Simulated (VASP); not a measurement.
# C (P6_3mc) in VASP: further runs, part 2 of 2

VASP 6.6.1. The steps go on from the part before.

## (4) Single point, PBE

This run uses another cell than the first one, of 8.73 Å³/atom.

Contents of INCAR:

```
PREC     = Accurate       # precision mode
ENCUT    = 600            # plane-wave cutoff, eV
EDIFF    = 1E-6           # SCF threshold, eV
ISMEAR   = -1             # smearing method
SIGMA    = 0.05           # smearing width, eV
LREAL    = False          # projectors in reciprocal space
LASPH    = True           # aspherical terms in the spheres
NELM     = 120            # most SCF steps
ALGO     = Normal         # electronic algorithm
ISIF     = 2              # what is computed and relaxed
LWAVE    = False          # write WAVECAR
LCHARG   = False          # write CHGCAR
GGA      = PE             # functional
NBANDS   = 16             # bands
GGA_COMPAT= False
```

Contents of KPOINTS:

```
regular mesh
0
Gamma
  11 11 4
```

Contents of POSCAR:

```
C
1.0
    2.4478463403      0.0000000000      0.0000000000
   -1.2239231701      2.1198943925      0.0000000000
    0.0000000000      0.0000000000      6.7290998584
C
4
Direct
    0.0000000000      0.0000000000      0.0000000000
    0.0000000000      0.0000000000      0.5000000000
    0.3333333333      0.6666666667      0.0050000000
    0.6666666667      0.3333333333      0.5050000000
```

Potentials or basis: VASP PAW PBE potentials, release 64 (C).

Run with:

```bash
cat potpaw_PBE.64/C/POTCAR > POTCAR
mpirun -np 1 vasp_std > vasp.out
```

OUTCAR:

```text
PREC = Accurate
   ENCUT = 600
   EDIFF = 1E-6
   ISMEAR = -1
   LREAL = False
   LASPH = True
   NELM = 120
   ISIF = 2
   GGA = PE

 ion  position               nearest neighbor table
   1  0.000  0.000  0.000-   3 1.41   3 1.41   3 1.41
   2  0.000  0.000  0.500-   4 1.41   4 1.41   4 1.41
   3  0.333  0.667  0.005-   1 1.41   1 1.41   1 1.41
   4  0.667  0.333  0.505-   2 1.41   2 1.41   2 1.41

  LATTYP: Found a hexagonal cell.
 ALAT       =     2.4478463403
 C/A-ratio  =     2.7489878542

  Lattice vectors:

 A1 = (   2.4478463403,   0.0000000000,   0.0000000000)
 A2 = (  -1.2239231701,   2.1198943925,   0.0000000000)
 A3 = (   0.0000000000,   0.0000000000,   6.7290998584)

Analysis of symmetry for initial positions (statically):
=====================================================================
 Subroutine PRICEL returns:
 Original cell was already a primitive cell.

 Routine SETGRP: Setting up the symmetry group for a
 hexagonal supercell.

 Subroutine GETGRP returns: Found 12 space group operations
 (whereof  6 operations were pure point group operations)
 out of a pool of 24 trial point group operations.

The static configuration has the point symmetry C_3v.
 The point group associated with its full space group is C_6v.

Analysis of symmetry for dynamics (positions and initial velocities):
=====================================================================
 Subroutine PRICEL returns:
 Original cell was already a primitive cell.

 Routine SETGRP: Setting up the symmetry group for a
 hexagonal supercell.

 Subroutine GETGRP returns: Found 12 space group operations
 (whereof  6 operations were pure point group operations)
 out of a pool of 24 trial point group operations.

The dynamic configuration has the point symmetry C_3v.
 The point group associated with its full space group is C_6v.

 Subroutine INISYM returns: Found 12 space group operations
 (whereof  6 operations are pure point group operations),
 and found     1 'primitive' translations

----------------------------------------------------------------------------------------

                                     Primitive cell

  volume of cell :      34.9185

  direct lattice vectors                    reciprocal lattice vectors
     2.447846340  0.000000000  0.000000000     0.408522375  0.235860806  0.000000000
    -1.223923170  2.119894393  0.000000000     0.000000000  0.471721612  0.000000000
     0.000000000  0.000000000  6.729099858     0.000000000  0.000000000  0.148608287

  length of vectors
     2.447846340  2.447843982  6.729099858     0.471721158  0.471721612  0.148608287

  position of ions in fractional coordinates (direct lattice)
     0.000000000  0.000000000  0.000000000
     0.000000000  0.000000000  0.500000000
     0.333333333  0.666666667  0.005000000
     0.666666667  0.333333333  0.505000000

  ion indices of the primitive-cell ions
   primitive index   ion index
                 1           1
                 2           2
                 3           3
[... 22 lines left out ...]

 Subroutine IBZKPT returns following result:
 ===========================================

 Found     48 irreducible k-points:

 Following reciprocal coordinates:
            Coordinates               Weight
  0.000000  0.000000  0.000000      1.000000
  0.090909  0.000000  0.000000      6.000000
  0.181818  0.000000  0.000000      6.000000
  0.272727  0.000000  0.000000      6.000000
  0.363636 -0.000000  0.000000      6.000000
  0.454545  0.000000  0.000000      6.000000
[... 16 lines left out ...]
  0.090909  0.090909  0.250000     12.000000
  0.181818  0.090909  0.250000     24.000000
 [... further k-points ...]
   k-points           NKPTS =     48   k-points in BZ     NKDIM =     48   number of bands    NBANDS=     16
   number of dos      NEDOS =    301   number of ions     NIONS =      4
   total plane-waves  NPLWV =  21600
   dimension x,y,z NGX =    20 NGY =   20 NGZ =   54
   dimension x,y,z NGXF=    40 NGYF=   40 NGZF=  108
   ions per type =               4
   NGX,Y,Z   is equivalent  to a cutoff of  13.58, 13.58, 13.34 a.u.
   NGXF,Y,Z  is equivalent  to a cutoff of  27.17, 27.17, 26.68 a.u.
 SYSTEM =  unknown system
   PREC   = accura    normal or accurate (medium, high low for compatibility)
   ISTART =      0    job   : 0-new  1-cont  2-samecut
   ICHARG =      2    charge: 1-file 2-atom 10-const
   ISPIN  =      1    spin polarized calculation?
   LNONCOLLINEAR =      F non collinear calculations
   LSORBIT =      F    spin-orbit coupling
   LASPH  =      T    aspherical Exc in radial PAW
   ENCUT  =  600.0 eV  44.10 Ry    6.64 a.u.   4.89  4.89 13.44*2*pi/ulx,y,z
   NELM   =    120;   NELMIN=  2; NELMDL= -5     # of ELM steps
   EDIFF  = 0.1E-05   stopping-criterion for ELM
   LREAL  =      F    real-space projection
   EDIFFG = 0.1E-04   stopping-criterion for IOM
   NSW    =      0    number of steps for IOM
   IBRION =     -1    ionic relax: 0-MD 1-quasi-New 2-CG
   NFREE  =      0    steps in history (QN), initial steepest desc. (CG)
   ISIF   =      2    stress and relaxation
   ISYM   =      2    0-nonsym 1-usesym 2-fastsym
   POTIM  = 0.5000    time-step for ionic-motion
   TEBEG  =    0.0;   TEEND  =   0.0 temperature during run
   PSTRESS=    0.0 pullay stress
   NELECT =      16.0000    total number of electrons
   NUPDOWN=      -1.0000    fix difference up-down
   EMIN   =  10.00;   EMAX   =-10.00  energy-range for DOS
   EFERMI =   0.00;   METHOD = LEGACY
   ISMEAR =    -1;   SIGMA  =   0.05  broadening in eV -4-tet -1-fermi 0-gaus
   EFERMI_NEDOS =   21; number of points for ismear=-14 and -15
   IALGO  =     38    algorithm
   IMIX   =      4    mixing-type and parameters
     AMIX     =   0.40;   BMIX     =  1.00
     AMIX_MAG =   1.60;   BMIX_MAG =  1.00
  volume/ion in A,a.u.               =       8.73        58.91
  Fermi-wavevector in a.u.,A,eV,Ry     =   1.262108  2.385037 21.672932  1.592916
  Thomas-Fermi vector in A             =   2.395533
   LORBIT       =      0    0 simple, 1 ext, 2 COOP (PROOUT), +10 PAW based schemes
   GGA     = PE    functional components
   LHFCALC =     F    Hartree Fock is set to
   AEXX    =    0.0000 exact exchange contribution
   IVDW    =     0    specifies the selected vdW correction
   LEPSILON=     F    determine dielectric tensor
   LRPA    =     F    only Hartree local field effects (RPA)
 non-spin polarized calculation
  energy-cutoff  :      600.00
  volume of cell :       34.92
 maximum number of plane-waves:      1190
 NGX is ok and might be reduce to    20

 number of electron      16.0000002 magnetization

 Free energy of the ion-electron system (eV)
  ---------------------------------------------------
  ext. energy  EPLUGINS =         0.00000000
  ---------------------------------------------------
  free energy    TOTEN  =       -36.82309679 eV

  energy without entropy =      -36.82309649  energy(sigma->0) =      -36.82309664

 E-fermi :   4.8284     XC(G=0): -10.3477

 val. band max:        4.2094867419   @ k =   0.3636   0.2727   0.0000
 cond. band min:       5.4806150054   @ k =   0.3636   0.2727   0.2500
 fundamental gap:      1.2711282635
 Fermi energy:         4.8283853580

 k-point     1 :       0.0000    0.0000    0.0000
  band No.  band energies     occupation
      1     -15.0359      2.00000
      2     -14.7452      2.00000
      3      -3.8589      2.00000
      4      -1.9312      2.00000
      5       1.7784      2.00000
      6       1.7784      2.00000
[... 433 lines left out ...]
      3      -2.1455      2.00000
      4      -2.1020      2.00000
      5      -1.9383      2.00000
      6      -0.6822      2.00000
[... 8 lines left out ...]
     15      16.7840      0.00000
     16      16.9071      0.00000

 [... further k-points ...]

------------------------ aborting loop because EDIFF is reached ----------------------------------------

  FORCE on cell =-STRESS in cart. coord.  units (eV):
  Direction    XX          YY          ZZ          XY          YZ          ZX
  --------------------------------------------------------------------------------------
  -------------------------------------------------------------------------------------
  Total        2.0629000      2.0628947      0.6184182      0.0000000      0.0000000      0.0000000
  in kB       94.6527886     94.6525454     28.3751040      0.0000000      0.0000000      0.0000000
  external PRESSURE =      72.5601460 kB  Pullay stress =       0.0000000 kB

 VOLUME and BASIS-vectors are now :
 -----------------------------------------------------------------------------
  energy-cutoff  :      600.00
  volume of cell :       34.92
      direct lattice vectors                 reciprocal lattice vectors
     2.447846340  0.000000000  0.000000000     0.408522375  0.235860806  0.000000000
    -1.223923170  2.119894393  0.000000000     0.000000000  0.471721612  0.000000000
     0.000000000  0.000000000  6.729099858     0.000000000  0.000000000  0.148608287

 POSITION                                       TOTAL-FORCE (eV/Angst)
 -----------------------------------------------------------------------------------
      0.00000      0.00000      0.00000        -0.000000     -0.000000      0.560931
      0.00000      0.00000      3.36455         0.000000      0.000000      0.560931
     -0.00000      1.41326      0.03365        -0.000000     -0.000000     -0.560931
      1.22392      0.70663      3.39820         0.000000      0.000000     -0.560931
 -----------------------------------------------------------------------------------
    total drift:                                0.000000      0.000000      0.000041

  FREE ENERGIE OF THE ION-ELECTRON SYSTEM (eV)
  ---------------------------------------------------
  free  energy   TOTEN  =       -36.8230967861 eV

  energy  without entropy=      -36.8230964909  energy(sigma->0) =      -36.82309664
```

Run time: 32 s. Hardware: 1 thread of Intel Xeon 8481C, shared host; peak memory 0.16 GiB.

What came out:

```yaml
Free_energy: -36.8231 eV
Pressure: 7.3 GPa
Largest_force: 0.561 eV/Å
```

Forces on the atoms (eV/Å):
```
C    0.000  0.000  0.561
C    0.000  0.000  0.561
C    0.000  0.000 -0.561
C    0.000  0.000 -0.561
```

Caveat: the stress differs along the axes, from 3 to 9 GPa; this functional lacks dispersion, which binds layers or chains, so the pressure and a relaxed spacing across them are unreliable.

## (5) Single point, PBE

This run uses another cell than the first one, of 9.21 Å³/atom.

Contents of INCAR:

```
  PREC = Accurate
  ENCUT = 600
  EDIFF = 1E-6
  ISMEAR = -1
  SIGMA = 0.05
  LREAL = False
  LASPH = True
  NELM = 120
  ALGO = Normal
  ISIF = 2
  LWAVE = False
  LCHARG = True
  GGA = PE
  LELF = True
  LVHAR = True
  NBANDS = 16
  GGA_COMPAT = False
```

KPOINTS is that of step 4.

Contents of POSCAR:

```
C
1.0
    2.4917632359      0.0000000000      0.0000000000
   -1.2458816180      2.1579274910      0.0000000000
    0.0000000000      0.0000000000      6.8498268712
C
4
Direct
    0.0000000000      0.0000000000      0.0000000000
    0.0000000000      0.0000000000      0.5000000000
    0.3333333333      0.6666666667      0.0050000000
    0.6666666667      0.3333333333      0.5050000000
```

Run with:

```bash
cat potpaw_PBE.64/C/POTCAR > POTCAR
mpirun -np 1 vasp_std > vasp.out
```

It took 21 s on 1 thread of Intel Xeon 8481C, shared host; peak memory 0.16 GiB.

Results (log left out):

```
Free energy   : -36.8259 eV
Pressure      : -7.2 GPa
Largest force : 0.573 eV/Å
```

Forces in eV/Å, atoms in the order of the input:
```
C    0.000  0.000  0.573
C    0.000  0.000  0.573
C    0.000  0.000 -0.573
C    0.000  0.000 -0.573
```

Stress tensor (GPa, compression positive):
```
-11.95   0.00   0.00
  0.00 -11.95   0.00
  0.00   0.00   2.25
```

Caveat: the stress differs along the axes, from -12 to 2 GPa; this functional lacks dispersion, which binds layers or chains, so the pressure and a relaxed spacing across them are unreliable.

## (6) The runs side by side

```tsv
cell	pressure (GPa)	largest force (eV/Å)
a = 2.513, b = 2.513, c = 6.909 Å, angles 90.0, 90.0, 120.0°, 4 atoms	-13.2	0.58
a = 2.425, b = 2.425, c = 6.667 Å, angles 90.0, 90.0, 120.0°, 4 atoms	15.9	0.55
a = 2.448, b = 2.448, c = 6.729 Å, angles 90.0, 90.0, 120.0°, 4 atoms	7.3	0.56
a = 2.492, b = 2.492, c = 6.850 Å, angles 90.0, 90.0, 120.0°, 4 atoms	-7.2	0.57
```

Alike in all rows: task single point; level PBE; potentials or basis VASP PAW PBE potentials, release 64 (C); no spin polarisation; k mesh 11 × 11 × 4; cutoff (eV) 600; smearing fermi-dirac 0.05 eV.

Caveats: this functional lacks dispersion, which binds layers or chains, so the pressure and a relaxed spacing across them are unreliable; the stress differs along the axes, from -21 to 2 GPa (at least some runs); the stress differs along the axes, from 3 to 22 GPa (at least some runs); the stress differs along the axes, from 3 to 9 GPa (at least some runs); the stress differs along the axes, from -12 to 2 GPa (at least some runs).

Total energies depend on the potentials used, so only differences within one code and one set of settings carry meaning.
